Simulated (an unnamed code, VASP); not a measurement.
**TiO2 in VASP and in the unnamed code**

```
CELL_PARAMETERS angstrom
-1.88890 1.88890 4.79172
1.88890 -1.88890 4.79172
1.88890 1.88890 -4.79172
ATOMIC_POSITIONS crystal
Ti 0.75000 0.25000 0.50000
Ti 0.00000 0.00000 0.00000
O 0.54271 0.04271 0.50000
O 0.79271 0.79271 0.00000
O 0.20729 0.20729 0.00000
O 0.95729 0.45729 0.50000
```

Alike in both runs: task single point; functional r2SCAN; k mesh 10 × 10 × 10; no spin polarisation.

|  | VASP | unnamed code |
| --- | --- | --- |
| version | VASP 6.6.1 | unnamed code |
| potentials or method | VASP PAW PBE potentials, release 64 (Ti_sv, O) | plane waves, PAW |
| plane-wave cutoff (eV) | 520 | 500 |
| occupations | gaussian, width 0.01 eV | fixed |
| valence electrons in the cell | 48 | 48 |

```tsv
	VASP	unnamed code	unnamed code less VASP
gap on the k mesh at the Fermi level (eV)	2.56	2.54	-0.021
pressure (GPa)	1.2	0.0	-1.22
traceless stress, the component that is largest in VASP (GPa)	-0.14	-0.02	+0.128
rms of the force components (eV/Å)	0.012	0.001	-0.0115
```

VASP's potentials were made for PBE, not for r2SCAN. Atom by atom the forces differ by 0.013 eV/Å (rms over components).

Time and hardware:

- unnamed code: 12 s of wall time on 2 threads of an AMD EPYC 7R13 (Zen 3), started by `dft run input.yaml --threads 2 --pin off --max-ram 20275MiB --backend cpu --events-out ev --progress --plain --runs-dir out`.

Each run was timed once on a shared host, so it is rough. A run may also have computed things that aren't shown. The unnamed code was a development build. These times show the scale of the cost.
